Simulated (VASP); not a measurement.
Set up this calculation in VASP 6.6.1, as the native input.

| Quantity | Value |
| --- | --- |
| Task | single point |
| Functional | LDA |
| Potentials or basis | VASP PAW LDA potentials, release 64 (Ba_sv, Ti_sv, O) |
| Cutoff | 600 eV |
| k mesh | 6 × 6 × 6 |
| Occupations | gaussian, width 0.02 eV |
| Spin | no spin polarisation |
| Dipole correction | no |
| Further INCAR settings | ALGO = Normal; EDIFF = 1e-06; NBANDS = 28 |

The structure of BaTiO3 lies in POSCAR:

```
BaTiO3
1.0
    2.8273666084      1.6323808724      2.3183934932
   -2.8273666084      1.6323808724      2.3183934932
    0.0000000000     -3.2647617449      2.3183934932
Ba Ti O
1 1 3
Direct
    0.0000000000      0.0000000000      0.0000000000
    0.4845000000      0.4845000000      0.4845000000
    0.5086000000      0.5086000000      0.0175000000
    0.0175000000      0.5086000000      0.5086000000
    0.5086000000      0.0175000000      0.5086000000
```

These files were run (other wordings do the same):

INCAR

```
PREC = Accurate ; ENCUT = 600
EDIFF = 1E-6 ; ISMEAR = 0
SIGMA = 0.02 ; LREAL = False
LASPH = True ; NELM = 120
ALGO = Normal ; ISIF = 2
LWAVE = False ; LCHARG = False
GGA = CA ; NBANDS = 28
GGA_COMPAT = False
```

KPOINTS

```
regular mesh
0
Gamma
  6 6 6
```

Potentials or basis: VASP PAW LDA potentials, release 64 (Ba_sv, Ti_sv, O).

Command:

```console
$ cat potpaw_LDA.64/Ba_sv/POTCAR potpaw_LDA.64/Ti_sv/POTCAR potpaw_LDA.64/O/POTCAR > POTCAR
$ mpirun -np 1 vasp_std > vasp.out
```

It gave:

```yaml
Pressure: -4.1 GPa
Largest_force: 0.143 eV/Å
Band_gap_on_the_k_mesh: 2.30 eV (least direct gap 2.69 eV)
```

Caveat: the cell stands under tension; spin-orbit coupling is left out, which moves the levels of the heavy elements.

Wall time 50 s on 1 thread of Intel Xeon 8481C, on a shared host, peak memory 0.2 GiB.
